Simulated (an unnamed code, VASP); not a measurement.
# Two plane-wave programs on Mg2ZnO3

```
Mg Zn O
1.0
    -1.51511    2.13866    4.53694
     1.51511   -2.13866    4.53694
     1.51511    2.13866   -4.53694
Mg Zn O
2 1 3
Direct
  0.16559 0.16559 0.00000
  0.83441 0.83441 0.00000
  0.50000 0.50000 0.00000
  0.00000 0.50000 0.50000
  0.67107 0.17107 0.50000
  0.32893 0.82893 0.50000
```

Alike in both runs: functional PBE; k mesh 10 × 10 × 10; occupations gaussian, width 0.02 eV; no spin polarisation.

The unnamed code relaxed the structure, and its values are those at the end. VASP's run is a single point on that final structure, the one shown.

```csv
,VASP,unnamed code
version,VASP 6.6.1,unnamed code
potentials or method,"VASP PAW PBE potentials, release 64 (Mg, Zn, O)","scalar-relativistic, plane waves, PAW"
plane-wave cutoff (eV),520,420
valence electrons in the cell,34,50
```

```tsv
	VASP	unnamed code	unnamed code less VASP
gap on the k mesh at the Fermi level (eV)	2.67	2.70	+0.026
least direct gap on the mesh (eV)	3.29	3.31	+0.022
pressure (GPa)	-0.2	0.0	+0.18
rms of the force components (eV/Å)	0.019	0.000	-0.0184
```

The functional is the same, so the differences come from potentials, cutoffs and numerics. VASP's potentials hold 34 valence electrons a cell and the unnamed code's 50, so a difference there can come from the potentials and not from the codes.

Run times:

|  | unnamed code | VASP |
| --- | --- | --- |
| wall time | 32 s | not given |
| run on | 1 thread | 1 core |
| processor | Intel Xeon 6975P-C (Granite Rapids) | virtual AMD Turin |
| launch command | `dft run input.yaml --threads 1 --pin off --max-ram 2560MiB --backend cpu --events-out ev --progress --plain --runs-dir out` | `mpirun -np 1 vasp_std > vasp.out` |

Each time is that of a single run on a host shared with other jobs, which can slow it. The unnamed code's time covers its whole relaxation, of 4 steps. The unnamed code was a development build. These times show the scale of the cost.
